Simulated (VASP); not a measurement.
TiH2:

```
Ti H
1.0
    -1.57658    1.57658    2.05110
     1.57658   -1.57658    2.05110
     1.57658    1.57658   -2.05110
Ti H
1 2
Direct
  0.00000 0.00000 0.00000
  0.75000 0.25000 0.50000
  0.25000 0.75000 0.50000
```

```yaml
Program: VASP 6.6.1
Task: relaxation of cell and atoms
Functional: LDA
Potentials_or_basis: VASP PAW LDA potentials, release 64 (Ti_sv, H)
Cutoff: 600 eV
k_mesh: 18 × 18 × 18
Occupations: fermi-dirac, width 0.15 eV
Spin: no spin polarisation
```

At the start: pressure 0.7 GPa; volume 6.80 Å³/atom.

Task: Where does the relaxation end?

Result: Over 17 steps the energy falls by 2.7 meV/atom and the volume is 6.85 Å³/atom (+0.8 %); space group I4/mmm (No. 139, to 0.1 Å) before, Fm-3m (No. 225, to 0.1 Å).

Step by step:
```csv
step,energy change (eV),largest force (eV/Å),pressure (GPa),volume (Å³)
1,0.0000,0.0000,0.72,20.39
2,-0.0013,0.0000,0.11,20.48
3,-0.0026,0.0000,-1.49,20.72
4,-0.0034,0.0000,-1.38,20.70
5,-0.0054,0.0000,-0.93,20.66
6,-0.0076,0.0000,-0.03,20.56
7,-0.0079,0.0000,0.38,20.51
8,-0.0079,0.0000,0.49,20.49
9,-0.0080,0.0000,0.05,20.56
10,-0.0080,0.0000,0.05,20.56
11,-0.0080,0.0000,0.04,20.57
12,-0.0080,0.0000,-0.14,20.58
13,-0.0080,0.0000,-0.19,20.57
14,-0.0080,0.0000,0.17,20.54
15,-0.0080,0.0000,0.03,20.56
16,-0.0080,0.0000,0.02,20.56
17,-0.0080,0.0000,0.00,20.56
```

Final structure:
```cif
data_structure
_symmetry_space_group_name_H-M 'P 1'
_symmetry_Int_Tables_number 1
_cell_length_a 3.0748
_cell_length_b 3.0748
_cell_length_c 3.0748
_cell_angle_alpha 119.977
_cell_angle_beta 119.977
_cell_angle_gamma 90.041
_cell_volume 20.56
loop_
_atom_site_label
_atom_site_type_symbol
_atom_site_fract_x
_atom_site_fract_y
_atom_site_fract_z
_atom_site_occupancy
Ti1 Ti 0.00000 0.00000 0.00000 1
H1 H 0.75000 0.25000 0.50000 1
H2 H 0.25000 0.75000 0.50000 1
```

Time and hardware: the LDA cell relaxation behind this (3 atoms in its input) needed 8.3 min on one MPI rank of Intel Xeon Platinum 8488C (Sapphire Rapids). Launch command: `mpirun -np 1 vasp_std > vasp.out`. The host was shared with other jobs, which can slow a run.
